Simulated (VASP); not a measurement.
The system is N.

```
N
1.0
     0.00000    1.77176    1.77176
     1.77176    0.00000    1.77176
     1.77176    1.77176    0.00000
N
1
Cartesian
  0.0000 0.0000 0.0000
```

```yaml
Program: VASP 6.6.1
Task: relaxation of cell and atoms
Functional: PBE
Potentials_or_basis: VASP PAW PBE potentials, release 64 (N)
Cutoff: 600 eV
k_mesh: 20 × 20 × 20
Occupations: fermi-dirac, width 0.05 eV
Spin: no spin polarisation
```

At the start: pressure -30.5 GPa; volume 11.12 Å³/atom.

**Question.** Where does the relaxation end?

**Answer.** Over 5 steps the energy falls by 475.6 meV/atom and the volume is 7.59 Å³/atom (-31.7 %); space group Fm-3m (No. 225, to 0.1 Å) before and after.

Step by step:
| step | energy change (eV) | largest force (eV/Å) | pressure (GPa) | volume (Å³) |
| --- | --- | --- | --- | --- |
| 1 | 0.0000 | 0.0000 | -30.50 | 11.12 |
| 2 | -0.4614 | 0.0000 | -9.40 | 8.05 |
| 3 | -0.4754 | 0.0000 | -1.15 | 7.64 |
| 4 | -0.4756 | 0.0000 | 0.27 | 7.58 |
| 5 | -0.4756 | 0.0000 | -0.07 | 7.59 |

Final structure:
```cif
data_structure
_symmetry_space_group_name_H-M 'P 1'
_symmetry_Int_Tables_number 1
_cell_length_a 2.2062
_cell_length_b 2.2062
_cell_length_c 2.2062
_cell_angle_alpha 60.000
_cell_angle_beta 60.000
_cell_angle_gamma 60.000
_cell_volume 7.59
loop_
_atom_site_label
_atom_site_type_symbol
_atom_site_fract_x
_atom_site_fract_y
_atom_site_fract_z
_atom_site_occupancy
N1 N 0.00000 0.00000 0.00000 1
```

Caveat: the volume moved by over 15 % at a fixed basis, so the end points are rough; an odd number of electrons without spin polarisation forces a metal; a magnetic or distorted state may lie lower.

Cost: the PBE cell relaxation behind this took 42 s of wall time on one MPI rank of AMD EPYC 7R13 (Zen 3). Launch command: `mpirun -np 1 vasp_std > vasp.out`. The host was shared, so the time is rough.
